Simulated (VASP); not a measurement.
# InP (zinc blende type) in VASP: notebook

The runs below take InP (zinc blende type) through single point, with PBE, HSE06.

Program: VASP 6.6.1. These are calculated values, not measurements. Logs are shortened: lines on timing, memory, paths and dates and some standing lists are left out, and cuts for length are marked.

## Step 1: The cell of the first run

The structure is orthorhombic, space group Imm2 (No. 44). The conventional cell has a = 4.214 Å, b = 4.214 Å, c = 5.960 Å, α = 90.00°, β = 90.00°, γ = 90.00°. In (site symmetry mm2) has 4 P at 2.57 to 2.59 Å within 3.4 Å. Within 3.4 Å of P (site symmetry mm2) lie 4 In at 2.57 to 2.59 Å.

## Step 2: Single point, PBE

Input file INCAR:

```
SYSTEM = InP
  PREC = Accurate
  ENCUT = 520
  EDIFF = 1E-6
  ISMEAR = -1
  SIGMA = 0.1
  LREAL = .FALSE.
  LASPH = .TRUE.
  NELM = 60
  ALGO = Normal
  ISIF = 2
  LWAVE = .FALSE.
  LCHARG = .FALSE.
  GGA = PE
  NBANDS = 16
```

Input file KPOINTS:

```
Automatic mesh
0
G
  8 8 8
  0 0 0
```

Input file POSCAR:

```
InP
1.0
    0.0000000000      2.9800000000      2.9800000000
    2.9800000000      0.0000000000      2.9800000000
    2.9800000000      2.9800000000      0.0000000000
In P
1 1
Direct
   -0.0033557047      0.0033557047      0.0033557047
    0.2500000000      0.2500000000      0.2500000000
```

Potentials or basis: VASP PAW PBE potentials, release 64 (In_d, P).

On the command line:

```console
$ cat potpaw_PBE.64/In_d/POTCAR potpaw_PBE.64/P/POTCAR > POTCAR
$ mpirun -np 1 vasp_std > vasp.out
```

OUTCAR:

```text
SYSTEM = InP
   PREC = Accurate
   ENCUT = 520
   EDIFF = 1E-6
   ISMEAR = -1
   LREAL = .FALSE.
   LASPH = .TRUE.
   NELM = 60
   ISIF = 2
   GGA = PE

 ion  position               nearest neighbor table
   1  0.997  0.003  0.003-   2 2.57   2 2.57   2 2.59   2 2.59
   2  0.250  0.250  0.250-   1 2.57   1 2.57   1 2.59   1 2.59

  LATTYP: Found a face centered cubic cell.
 ALAT       =     5.9600000000

  Lattice vectors:

 A1 = (   0.0000000000,   2.9800000000,   2.9800000000)
 A2 = (   2.9800000000,   0.0000000000,   2.9800000000)
 A3 = (   2.9800000000,   2.9800000000,   0.0000000000)

Analysis of symmetry for initial positions (statically):
=====================================================================
 Subroutine PRICEL returns:
 Original cell was already a primitive cell.

 Routine SETGRP: Setting up the symmetry group for a
 face centered cubic supercell.

 Subroutine GETGRP returns: Found  4 space group operations
 (whereof  4 operations were pure point group operations)
 out of a pool of 48 trial point group operations.

The static configuration has the point symmetry C_2v.

Analysis of symmetry for dynamics (positions and initial velocities):
=====================================================================
 Subroutine PRICEL returns:
 Original cell was already a primitive cell.

 Routine SETGRP: Setting up the symmetry group for a
 face centered cubic supercell.

 Subroutine GETGRP returns: Found  4 space group operations
 (whereof  4 operations were pure point group operations)
 out of a pool of 48 trial point group operations.

The dynamic configuration has the point symmetry C_2v.

 Subroutine INISYM returns: Found  4 space group operations
 (whereof  4 operations are pure point group operations),
 and found     1 'primitive' translations

----------------------------------------------------------------------------------------

                                     Primitive cell

  volume of cell :      52.9272

  direct lattice vectors                    reciprocal lattice vectors
     0.000000000  2.980000000  2.980000000    -0.167785235  0.167785235  0.167785235
     2.980000000  0.000000000  2.980000000     0.167785235 -0.167785235  0.167785235
     2.980000000  2.980000000  0.000000000     0.167785235  0.167785235 -0.167785235

  length of vectors
     4.214356416  4.214356416  4.214356416     0.290612552  0.290612552  0.290612552

  position of ions in fractional coordinates (direct lattice)
     0.996644295  0.003355705  0.003355705
     0.250000000  0.250000000  0.250000000

  ion indices of the primitive-cell ions
   primitive index   ion index
                 1           1
                 2           2

----------------------------------------------------------------------------------------

 KPOINTS: Automatic mesh

Automatic generation of k-mesh.
 Grid dimensions read from file:
 generate k-points for:    8    8    8

 Generating k-lattice:

  Cartesian coordinates                     Fractional coordinates (reciprocal lattice)
    -0.020973154  0.020973154  0.020973154     0.125000000  0.000000000  0.000000000
     0.020973154 -0.020973154  0.020973154     0.000000000  0.125000000  0.000000000
     0.020973154  0.020973154 -0.020973154     0.000000000  0.000000000  0.125000000

  Length of vectors
     0.036326569  0.036326569  0.036326569

  Shift w.r.t. Gamma in fractional coordinates (k-lattice)
     0.000000000  0.000000000  0.000000000

 Subroutine IBZKPT returns following result:
 ===========================================

 Found     95 irreducible k-points:

 Following reciprocal coordinates:
            Coordinates               Weight
  0.000000  0.000000  0.000000      1.000000
  0.125000  0.000000  0.000000      4.000000
  0.000000  0.125000  0.000000      4.000000
  0.250000  0.000000  0.000000      4.000000
  0.000000  0.250000  0.000000      4.000000
  0.375000  0.000000  0.000000      4.000000
[... 16 lines left out ...]
  0.375000 -0.125000 -0.125000      4.000000
 -0.375000  0.125000  0.000000      8.000000
 [... further k-points ...]
   k-points           NKPTS =     95   k-points in BZ     NKDIM =     95   number of bands    NBANDS=     16
   number of dos      NEDOS =    301   number of ions     NIONS =      2
   total plane-waves  NPLWV =  32768
   dimension x,y,z NGX =    32 NGY =   32 NGZ =   32
   dimension x,y,z NGXF=    64 NGYF=   64 NGZF=   64
   ions per type =               1   1
   NGX,Y,Z   is equivalent  to a cutoff of  12.62, 12.62, 12.62 a.u.
   NGXF,Y,Z  is equivalent  to a cutoff of  25.25, 25.25, 25.25 a.u.
 SYSTEM =  InP
   PREC   = accura    normal or accurate (medium, high low for compatibility)
   ISTART =      0    job   : 0-new  1-cont  2-samecut
   ICHARG =      2    charge: 1-file 2-atom 10-const
   ISPIN  =      1    spin polarized calculation?
   LNONCOLLINEAR =      F non collinear calculations
   LSORBIT =      F    spin-orbit coupling
   LASPH  =      T    aspherical Exc in radial PAW
   ENCUT  =  520.0 eV  38.22 Ry    6.18 a.u.   7.84  7.84  7.84*2*pi/ulx,y,z
   NELM   =     60;   NELMIN=  2; NELMDL= -5     # of ELM steps
   EDIFF  = 0.1E-05   stopping-criterion for ELM
   LREAL  =      F    real-space projection
   EDIFFG = 0.1E-04   stopping-criterion for IOM
   NSW    =      0    number of steps for IOM
   IBRION =     -1    ionic relax: 0-MD 1-quasi-New 2-CG
   NFREE  =      0    steps in history (QN), initial steepest desc. (CG)
   ISIF   =      2    stress and relaxation
   ISYM   =      2    0-nonsym 1-usesym 2-fastsym
   POTIM  = 0.5000    time-step for ionic-motion
   TEBEG  =    0.0;   TEEND  =   0.0 temperature during run
   PSTRESS=    0.0 pullay stress
   NELECT =      18.0000    total number of electrons
   NUPDOWN=      -1.0000    fix difference up-down
   EMIN   =  10.00;   EMAX   =-10.00  energy-range for DOS
   EFERMI =   0.00;   METHOD = LEGACY
   ISMEAR =    -1;   SIGMA  =   0.10  broadening in eV -4-tet -1-fermi 0-gaus
   EFERMI_NEDOS =   21; number of points for ismear=-14 and -15
   IALGO  =     38    algorithm
   IMIX   =      4    mixing-type and parameters
     AMIX     =   0.40;   BMIX     =  1.00
     AMIX_MAG =   1.60;   BMIX_MAG =  1.00
  volume/ion in A,a.u.               =      26.46       178.59
  Fermi-wavevector in a.u.,A,eV,Ry     =   1.142719  2.159426 17.766575  1.305806
  Thomas-Fermi vector in A             =   2.279416
   LORBIT       =      0    0 simple, 1 ext, 2 COOP (PROOUT), +10 PAW based schemes
   GGA     = PE    functional components
   LHFCALC =     F    Hartree Fock is set to
   AEXX    =    0.0000 exact exchange contribution
   IVDW    =     0    specifies the selected vdW correction
   LEPSILON=     F    determine dielectric tensor
   LRPA    =     F    only Hartree local field effects (RPA)
 non-spin polarized calculation
  energy-cutoff  :      520.00
  volume of cell :       52.93
 maximum number of plane-waves:      1458
   NGX = 15   NGY = 15   NGZ = 15

 number of electron      18.0000002 magnetization

 Free energy of the ion-electron system (eV)
  ---------------------------------------------------
  ext. energy  EPLUGINS =         0.00000000
  ---------------------------------------------------
  free energy    TOTEN  =        -8.40498323 eV

  energy without entropy =       -8.40417443  energy(sigma->0) =       -8.40457883

 E-fermi :   4.9905     XC(G=0):  -9.0622

 val. band max:        4.6899277576   @ k =   0.0000   0.0000   0.0000
 cond. band min:       5.0919384544   @ k =   0.0000   0.0000   0.0000
 fundamental gap:      0.4020106967
 Fermi energy:         4.9905021388

 k-point     1 :       0.0000    0.0000    0.0000
  band No.  band energies     occupation
      1      -9.4449      2.00000
      2      -9.4417      2.00000
      3      -9.4377      2.00000
      4      -9.3129      2.00000
      5      -9.3129      2.00000
      6      -6.5307      2.00000
[... 8 lines left out ...]
     15      14.0221      0.00000
     16      14.0225      0.00000

 k-point     2 :       0.1250    0.0000    0.0000
  band No.  band energies     occupation
      1      -9.4591      2.00000
      2      -9.4360      2.00000
      3      -9.4314      2.00000
      4      -9.3128      2.00000
      5      -9.3128      2.00000
      6      -6.3659      2.00000
[... 8 lines left out ...]
     15      13.4099      0.00000
     16      13.7742      0.00000

 k-point     3 :       0.0000    0.1250    0.0000
  band No.  band energies     occupation
      1      -9.4547      2.00000
      2      -9.4386      2.00000
      3      -9.4339      2.00000
      4      -9.3127      2.00000
      5      -9.3127      2.00000
      6      -6.3668      2.00000
[... 8 lines left out ...]
     15      13.4202      0.00000
     16      13.7776      0.00000

 k-point     4 :       0.2500    0.0000    0.0000
  band No.  band energies     occupation
      1      -9.4937      2.00000
      2      -9.4222      2.00000
      3      -9.4182      2.00000
      4      -9.3107      2.00000
      5      -9.3105      2.00000
      6      -5.9061      2.00000
[... 8 lines left out ...]
     15      13.1962      0.00000
     16      13.6916      0.00000

 k-point     5 :       0.0000    0.2500    0.0000
  band No.  band energies     occupation
      1      -9.4899      2.00000
      2      -9.4252      2.00000
      3      -9.4212      2.00000
      4      -9.3105      2.00000
      5      -9.3104      2.00000
      6      -5.9107      2.00000
[... 8 lines left out ...]
     15      13.2173      0.00000
     16      13.6826      0.00000

 k-point     6 :       0.3750    0.0000    0.0000
  band No.  band energies     occupation
      1      -9.5268      2.00000
      2      -9.4115      2.00000
      3      -9.4084      2.00000
      4      -9.3052      2.00000
      5      -9.3048      2.00000
      6      -5.2971      2.00000
[... 8 lines left out ...]
     15      14.0474      0.00000
     16      14.0883      0.00000
[... 267 lines left out ...]
 k-point    21 :       0.0000    0.5000    0.1250
  band No.  band energies     occupation
      1      -9.5413      2.00000
      2      -9.4044      2.00000
      3      -9.4027      2.00000
      4      -9.3098      2.00000
      5      -9.3001      2.00000
      6      -4.9132      2.00000
[... 8 lines left out ...]
     15      15.1138      0.00000
     16      15.1744      0.00000

 k-point    22 :       0.1250    0.0000    0.5000
  band No.  band energies     occupation
      1      -9.5406      2.00000
      2      -9.4074      2.00000
      3      -9.4002      2.00000
      4      -9.3102      2.00000
      5      -9.2998      2.00000
      6      -4.9133      2.00000
[... 8 lines left out ...]
     15      15.0762      0.00000
     16      15.2158      0.00000

 k-point    23 :       0.3750   -0.1250   -0.1250
  band No.  band energies     occupation
      1      -9.5429      2.00000
      2      -9.4058      2.00000
      3      -9.3964      2.00000
      4      -9.3104      2.00000
      5      -9.2998      2.00000
      6      -4.8950      2.00000
[... 8 lines left out ...]
     15      15.0472      0.00000
     16      15.2280      0.00000

 k-point    24 :      -0.3750    0.1250    0.0000
  band No.  band energies     occupation
      1      -9.5377      2.00000
      2      -9.4047      2.00000
      3      -9.4014      2.00000
      4      -9.3073      2.00000
      5      -9.3047      2.00000
      6      -5.0150      2.00000
[... 8 lines left out ...]
     15      14.1532      0.00000
     16      15.4762      0.00000

 [... further k-points ...]
[... 5 lines left out ...]
  --------------------------------------------------------------------------------------
  -------------------------------------------------------------------------------------
  Total       -0.0185105     -0.0149286     -0.0149286      0.0000000      0.1349856      0.0000000
  in kB       -0.5603392     -0.4519092     -0.4519092      0.0000000      4.0861961      0.0000000
  external PRESSURE =      -0.4880526 kB  Pullay stress =       0.0000000 kB

 VOLUME and BASIS-vectors are now :
 -----------------------------------------------------------------------------
  energy-cutoff  :      520.00
  volume of cell :       52.93
      direct lattice vectors                 reciprocal lattice vectors
     0.000000000  2.980000000  2.980000000    -0.167785235  0.167785235  0.167785235
     2.980000000  0.000000000  2.980000000     0.167785235 -0.167785235  0.167785235
     2.980000000  2.980000000  0.000000000     0.167785235  0.167785235 -0.167785235

 POSITION                                       TOTAL-FORCE (eV/Angst)
 -----------------------------------------------------------------------------------
      0.02000      2.98000      2.98000        -0.143315      0.000000      0.000000
      1.49000      1.49000      1.49000         0.143315     -0.000000     -0.000000
 -----------------------------------------------------------------------------------
    total drift:                               -0.000049     -0.000001     -0.000001

  FREE ENERGIE OF THE ION-ELECTRON SYSTEM (eV)
  ---------------------------------------------------
  free  energy   TOTEN  =        -8.4049832299 eV

  energy  without entropy=       -8.4041744284  energy(sigma->0) =       -8.40457883
```

It took 22 s on 1 thread of Intel Xeon 6975P-C (Granite Rapids), shared host; peak memory 0.22 GiB.

What came out:

- Free energy: -8.4050 eV
- Pressure: 0.0 GPa
- Largest force: 0.143 eV/Å
- Band gap on the k mesh: 0.40 eV, direct

Forces on the atoms (eV/Å):
```
In  -0.143  0.000  0.000
P    0.143  0.000  0.000
```

Caveat: spin-orbit coupling is left out, which moves the levels of the heavy elements.

## Step 3: Single point, PBE, non-collinear spin, zero start, spin-orbit coupling

Input file INCAR:

```
ALGO = Normal
EDIFF = 1E-6
ENCUT = 520
GGA = PE
GGA_COMPAT = F
ISIF = 2
ISMEAR = -1
LASPH = T
LCHARG = F
LORBIT = 11
LORBMOM = T
LREAL = F
LSORBIT = T
LWAVE = F
MAGMOM = 0 0 0 0 0 0
NBANDS = 30
NELM = 150
PREC = Accurate
SIGMA = 0.02
```

Input file KPOINTS:

```
k-points
0
Gamma
  6 6 6
```

Edit POSCAR of step 2 so:

```diff
@@ -8,3 +8,3 @@
 Direct
-   -0.0033557047      0.0033557047      0.0033557047
+    0.0000000000      0.0000000000      0.0000000000
     0.2500000000      0.2500000000      0.2500000000
```

Potentials or basis: VASP PAW PBE potentials, release 64 (In_d, P).

On the command line:

```console
$ cat potpaw_PBE.64/In_d/POTCAR potpaw_PBE.64/P/POTCAR > POTCAR
$ mpirun -np 1 vasp_ncl > vasp.out
```

It took 34 s on 1 thread of Intel Xeon 6975P-C (Granite Rapids), shared host; peak memory 0.32 GiB.

Results (log left out):

- Free energy: -8.4308 eV
- Pressure: -0.1 GPa
- Net moment: 0.00 μB per cell
- Valence electrons inside the program's atomic spheres: In 11.44; P 2.50

Moments on the atoms (μB; x, y, z):
```
In  0.00 0.00 0.00
P   0.00 0.00 0.00
```

## Step 4: Single point, PBE, non-collinear spin, zero start, spin-orbit coupling

Input file INCAR:

```
SYSTEM = InP
  ALGO = Normal
  EDIFF = 1E-6
  ENCUT = 520
  GGA = PE
  GGA_COMPAT = .FALSE.
  ISIF = 2
  ISMEAR = -1
  LASPH = .TRUE.
  LCHARG = .FALSE.
  LORBIT = 11
  LORBMOM = .TRUE.
  LREAL = .FALSE.
  LSORBIT = .TRUE.
  LWAVE = .FALSE.
  MAGMOM = 0 0 0 0 0 0
  NBANDS = 30
  NELM = 150
  PREC = Accurate
  SIGMA = 0.02
```

Input file KPOINTS:

```
k-points
0
G
  6 6 6
  0 0 0
```

POSCAR is that of step 3.

On the command line:

```console
$ cat potpaw_PBE.64/In_d/POTCAR potpaw_PBE.64/P/POTCAR > POTCAR
$ mpirun -np 1 vasp_ncl > vasp.out
```

It took 36 s on 1 thread of Intel Xeon 6975P-C (Granite Rapids), shared host; peak memory 0.32 GiB.

It converged, with:

| Quantity | Value |
| --- | --- |
| Free energy | -8.4308 eV |
| Pressure | -0.1 GPa |
| Net moment | 0.00 μB per cell |
| Valence electrons inside the program's atomic spheres | In 11.44; P 2.50 |

Moments on the atoms (μB; x, y, z):
```
In  0.00 0.00 0.00
P   0.00 0.00 0.00
```

(Part 1 of 2 ends here.)
